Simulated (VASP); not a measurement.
# WS2 in VASP: further runs

The runs below take WS2 through single point, with PBE, r2SCAN.

All numbers are computed with VASP 6.6.1; they aren't measurements. Logs are shortened: lines on timing, memory, paths and dates and some standing lists are left out, and cuts for length are marked.

## Step 1: The cell of the first run

The cell holds a slab with vacuum, 3 atoms: a = 3.053 Å, b = 3.053 Å, c = 30.833 Å, α = 90.00°, β = 90.00°, γ = 120.00°.

## Step 2: Single point, PBE (strain -4.0%)

Input file INCAR:

```
SYSTEM = WS2
  PREC = Accurate
  ENCUT = 520
  EDIFF = 1E-6
  ISMEAR = -1
  SIGMA = 0.02
  LREAL = .FALSE.
  LASPH = .TRUE.
  NELM = 60
  ALGO = Normal
  ISIF = 2
  LWAVE = .FALSE.
  LCHARG = .FALSE.
  LDIPOL = .TRUE.
  IDIPOL = 3
  DIPOL = 0.5 0.5 0.292
  GGA = PE
  NBANDS = 20
```

Input file KPOINTS:

```
regular mesh
0
G
  12 12 1
  0 0 0
```

Input file POSCAR:

```
WS2
1.0
    3.0530985890      0.0000000000      0.0000000000
   -1.5265492945      2.6440609383      0.0000000000
    0.0000000000      0.0000000000     30.8325707176
W S
1 2
Direct
    0.3333333333      0.6666666667      0.2918991116
    0.6666666667      0.3333333333      0.3439514108
    0.6666666667      0.3333333333      0.2398468124
```

Potentials or basis: VASP PAW PBE potentials, release 64 (W_sv, S).

Run with:

```bash
$ cat potpaw_PBE.64/W_sv/POTCAR potpaw_PBE.64/S/POTCAR > POTCAR
$ mpirun -np 1 vasp_std > vasp.out
```

OUTCAR:

```text
SYSTEM = WS2
   PREC = Accurate
   ENCUT = 520
   EDIFF = 1E-6
   ISMEAR = -1
   LREAL = .FALSE.
   LASPH = .TRUE.
   NELM = 60
   ISIF = 2
   GGA = PE

 ion  position               nearest neighbor table
   1  0.333  0.667  0.292-   2 2.38   3 2.38   2 2.38   3 2.38   2 2.38   3 2.38
   2  0.667  0.333  0.344-   1 2.38   1 2.38   1 2.38
   3  0.667  0.333  0.240-   1 2.38   1 2.38   1 2.38

  LATTYP: Found a hexagonal cell.
 ALAT       =     3.0530985890
 C/A-ratio  =    10.0987799178

  Lattice vectors:

 A1 = (   3.0530985890,   0.0000000000,   0.0000000000)
 A2 = (  -1.5265492945,   2.6440609383,   0.0000000000)
 A3 = (   0.0000000000,   0.0000000000,  30.8325707176)

Analysis of symmetry for initial positions (statically):
=====================================================================
 Subroutine PRICEL returns:
 Original cell was already a primitive cell.

 Routine SETGRP: Setting up the symmetry group for a
 hexagonal supercell.

 Subroutine GETGRP returns: Found 12 space group operations
 (whereof  6 operations were pure point group operations)
 out of a pool of 24 trial point group operations.

The static configuration has the point symmetry C_3v.
 The point group associated with its full space group is D_3h.

Analysis of symmetry for dynamics (positions and initial velocities):
=====================================================================
 Subroutine PRICEL returns:
 Original cell was already a primitive cell.

 Routine SETGRP: Setting up the symmetry group for a
 hexagonal supercell.

 Subroutine GETGRP returns: Found 12 space group operations
 (whereof  6 operations were pure point group operations)
 out of a pool of 24 trial point group operations.

The dynamic configuration has the point symmetry C_3v.
 The point group associated with its full space group is D_3h.

 Subroutine INISYM returns: Found 12 space group operations
 (whereof  6 operations are pure point group operations),
 and found     1 'primitive' translations

----------------------------------------------------------------------------------------

                                     Primitive cell

  volume of cell :     248.8984

  direct lattice vectors                    reciprocal lattice vectors
     3.053098589  0.000000000  0.000000000     0.327536098  0.189103055  0.000000000
    -1.526549295  2.644060938  0.000000000     0.000000000  0.378206109  0.000000000
     0.000000000  0.000000000 30.832570718     0.000000000  0.000000000  0.032433235

  length of vectors
     3.053098589  3.053098589 30.832570718     0.378206109  0.378206109  0.032433235

  position of ions in fractional coordinates (direct lattice)
     0.333333333  0.666666667  0.291899112
     0.666666667  0.333333333  0.343951411
     0.666666667  0.333333333  0.239846812

  ion indices of the primitive-cell ions
   primitive index   ion index
                 1           1
                 2           2
                 3           3

----------------------------------------------------------------------------------------

 KPOINTS: regular mesh

Automatic generation of k-mesh.
 Grid dimensions read from file:
 generate k-points for:   12   12    1

 Generating k-lattice:

  Cartesian coordinates                     Fractional coordinates (reciprocal lattice)
     0.027294675  0.015758588  0.000000000     0.083333333 -0.000000000  0.000000000
     0.000000000  0.031517176  0.000000000     0.000000000  0.083333333  0.000000000
     0.000000000  0.000000000  0.032433235     0.000000000  0.000000000  1.000000000

  Length of vectors
     0.031517176  0.031517176  0.032433235

  Shift w.r.t. Gamma in fractional coordinates (k-lattice)
     0.000000000  0.000000000  0.000000000

 Subroutine IBZKPT returns following result:
 ===========================================

 Found     19 irreducible k-points:

 Following reciprocal coordinates:
            Coordinates               Weight
  0.000000  0.000000  0.000000      1.000000
  0.083333 -0.000000  0.000000      6.000000
  0.166667 -0.000000  0.000000      6.000000
  0.250000 -0.000000  0.000000      6.000000
  0.333333 -0.000000  0.000000      6.000000
  0.416667 -0.000000  0.000000      6.000000
[... 11 lines left out ...]
  0.333333  0.250000  0.000000     12.000000
  0.333333  0.333333  0.000000      2.000000
   k-points           NKPTS =     19   k-points in BZ     NKDIM =     19   number of bands    NBANDS=     20
   number of dos      NEDOS =    301   number of ions     NIONS =      3
   total plane-waves  NPLWV = 138240
   dimension x,y,z NGX =    24 NGY =   24 NGZ =  240
   dimension x,y,z NGXF=    48 NGYF=   48 NGZF=  480
   ions per type =               1   2
   NGX,Y,Z   is equivalent  to a cutoff of  13.07, 13.07, 12.94 a.u.
   NGXF,Y,Z  is equivalent  to a cutoff of  26.14, 26.14, 25.88 a.u.
 SYSTEM =  WS2
   PREC   = accura    normal or accurate (medium, high low for compatibility)
   ISTART =      0    job   : 0-new  1-cont  2-samecut
   ICHARG =      2    charge: 1-file 2-atom 10-const
   ISPIN  =      1    spin polarized calculation?
   LNONCOLLINEAR =      F non collinear calculations
   LSORBIT =      F    spin-orbit coupling
   LASPH  =      T    aspherical Exc in radial PAW
   ENCUT  =  520.0 eV  38.22 Ry    6.18 a.u.   5.68  5.68 57.33*2*pi/ulx,y,z
   NELM   =     60;   NELMIN=  2; NELMDL= -5     # of ELM steps
   EDIFF  = 0.1E-05   stopping-criterion for ELM
   LREAL  =      F    real-space projection
   EDIFFG = 0.1E-04   stopping-criterion for IOM
   NSW    =      0    number of steps for IOM
   IBRION =     -1    ionic relax: 0-MD 1-quasi-New 2-CG
   NFREE  =      0    steps in history (QN), initial steepest desc. (CG)
   ISIF   =      2    stress and relaxation
   ISYM   =      2    0-nonsym 1-usesym 2-fastsym
   POTIM  = 0.5000    time-step for ionic-motion
   TEBEG  =    0.0;   TEEND  =   0.0 temperature during run
   PSTRESS=    0.0 pullay stress
   NELECT =      26.0000    total number of electrons
   NUPDOWN=      -1.0000    fix difference up-down
   EMIN   =  10.00;   EMAX   =-10.00  energy-range for DOS
   EFERMI =   0.00;   METHOD = LEGACY
   ISMEAR =    -1;   SIGMA  =   0.02  broadening in eV -4-tet -1-fermi 0-gaus
   EFERMI_NEDOS =   21; number of points for ismear=-14 and -15
   IALGO  =     38    algorithm
   IMIX   =      4    mixing-type and parameters
     AMIX     =   0.40;   BMIX     =  1.00
     AMIX_MAG =   1.60;   BMIX_MAG =  1.00
  volume/ion in A,a.u.               =      82.97       559.88
  Fermi-wavevector in a.u.,A,eV,Ry     =   0.771008  1.456993  8.088018  0.594453
  Thomas-Fermi vector in A             =   1.872333
   LORBIT       =      0    0 simple, 1 ext, 2 COOP (PROOUT), +10 PAW based schemes
   GGA     = PE    functional components
   LHFCALC =     F    Hartree Fock is set to
   AEXX    =    0.0000 exact exchange contribution
   IVDW    =     0    specifies the selected vdW correction
   LEPSILON=     F    determine dielectric tensor
   LRPA    =     F    only Hartree local field effects (RPA)
 non-spin polarized calculation
  energy-cutoff  :      520.00
  volume of cell :      248.90
 maximum number of plane-waves:      6741
 NGX is ok and might be reduce to    24
   NGX = 11   NGY = 11   NGZ =115

 dipolmoment           0.000000      0.000000     -0.000001 electrons x Angstroem

 number of electron      26.0000002 magnetization

 dipolmoment           0.000000      0.000000      0.000000 electrons x Angstroem

 Free energy of the ion-electron system (eV)
  ---------------------------------------------------
  ext. energy  EPLUGINS =         0.00000000
  ---------------------------------------------------
  free energy    TOTEN  =       -23.47918044 eV

  energy without entropy =      -23.47918044  energy(sigma->0) =      -23.47918044

 E-fermi :  -2.4263     XC(G=0):  -2.6329

 val. band max:       -2.8890763806   @ k =   0.3333   0.3333   0.0000
 cond. band min:      -1.0637993288   @ k =   0.1667   0.1667   0.0000
 fundamental gap:      1.8252770517
 Fermi energy:        -2.4263178632

 k-point     1 :       0.0000    0.0000    0.0000
  band No.  band energies     occupation
      1     -76.7509      2.00000
      2     -41.0955      2.00000
      3     -40.7857      2.00000
      4     -40.7857      2.00000
      5     -18.0888      2.00000
      6     -16.4652      2.00000
[... 12 lines left out ...]
     19       2.2484      0.00000
     20       2.6874      0.00000

 k-point     2 :       0.0833   -0.0000    0.0000
  band No.  band energies     occupation
      1     -76.7489      2.00000
      2     -41.0891      2.00000
      3     -40.8208      2.00000
      4     -40.7937      2.00000
      5     -17.9552      2.00000
      6     -16.4103      2.00000
[... 12 lines left out ...]
     19       2.4026      0.00000
     20       2.8445      0.00000

 k-point     3 :       0.1667   -0.0000    0.0000
  band No.  band energies     occupation
      1     -76.7434      2.00000
      2     -41.0715      2.00000
      3     -40.9160      2.00000
      4     -40.8156      2.00000
      5     -17.5733      2.00000
      6     -16.2535      2.00000
[... 12 lines left out ...]
     19       2.8494      0.00000
     20       3.2936      0.00000

 k-point     4 :       0.2500   -0.0000    0.0000
  band No.  band energies     occupation
      1     -76.7358      2.00000
      2     -41.0474      2.00000
      3     -41.0436      2.00000
      4     -40.8455      2.00000
      5     -16.9999      2.00000
      6     -16.0203      2.00000
[... 314 lines left out ...]
 k-point    18 :       0.3333    0.2500    0.0000
  band No.  band energies     occupation
      1     -76.7179      2.00000
      2     -41.2038      2.00000
      3     -41.0536      2.00000
      4     -40.9901      2.00000
      5     -15.2850      2.00000
      6     -15.2230      2.00000
[... 12 lines left out ...]
     19       5.1340      0.00000
     20       6.3390      0.00000

 k-point    19 :       0.3333    0.3333    0.0000
  band No.  band energies     occupation
      1     -76.7169      2.00000
      2     -41.1612      2.00000
      3     -41.1176      2.00000
      4     -40.9868      2.00000
      5     -15.2245      2.00000
      6     -15.1006      2.00000
[... 12 lines left out ...]
     19       4.6420      0.00000
     20       6.4987      0.00000

------------------------ aborting loop because EDIFF is reached ----------------------------------------

 vacuum level on the upper side and lower side of the slab       (xc-potential included)        -0.008        -0.008

  FORCE on cell =-STRESS in cart. coord.  units (eV):
  Direction    XX          YY          ZZ          XY          YZ          ZX
  --------------------------------------------------------------------------------------
  -------------------------------------------------------------------------------------
  Total        4.8649816      4.8649816      1.0529785      0.0000000      0.0000000      0.0000000
  in kB       31.3162503     31.3162503      6.7781015      0.0000000      0.0000000      0.0000000
  external PRESSURE =      23.1368674 kB  Pullay stress =       0.0000000 kB

 VOLUME and BASIS-vectors are now :
 -----------------------------------------------------------------------------
  energy-cutoff  :      520.00
  volume of cell :      248.90
      direct lattice vectors                 reciprocal lattice vectors
     3.053098589  0.000000000  0.000000000     0.327536098  0.189103055  0.000000000
    -1.526549295  2.644060938  0.000000000     0.000000000  0.378206109  0.000000000
     0.000000000  0.000000000 30.832570718     0.000000000  0.000000000  0.032433235

 POSITION                                       TOTAL-FORCE (eV/Angst)
 -----------------------------------------------------------------------------------
     -0.00000      1.76271      9.00000         0.000000     -0.000000      0.000000
      1.52655      0.88135     10.60491        -0.000000      0.000000      0.336686
      1.52655      0.88135      7.39509        -0.000000      0.000000     -0.336686
 -----------------------------------------------------------------------------------
    total drift:                                0.000000     -0.000000     -0.000040

  FREE ENERGIE OF THE ION-ELECTRON SYSTEM (eV)
  ---------------------------------------------------
  free  energy   TOTEN  =       -23.4791804415 eV

  energy  without entropy=      -23.4791804415  energy(sigma->0) =      -23.47918044

 vacuum level on the upper side and lower side of the slab         2.634         2.634
```

Wall time 4.8 min (1 thread of AMD EPYC 7R13, shared host); peak memory 0.41 GiB.

What came out:

* Free energy: -23.4792 eV
* Largest force: 0.337 eV/Å
* Band gap on the k mesh: 1.83 eV (least direct gap 2.44 eV)

Forces in eV/Å, atoms in the order of the input:
```
W    0.000  0.000  0.000
S    0.000  0.000  0.337
S    0.000  0.000 -0.337
```

Caveat: the cell differs from its parent crystal (strain -4.0%); spin-orbit coupling is left out, which moves the levels of the heavy elements.

[end of part 1 of 2]
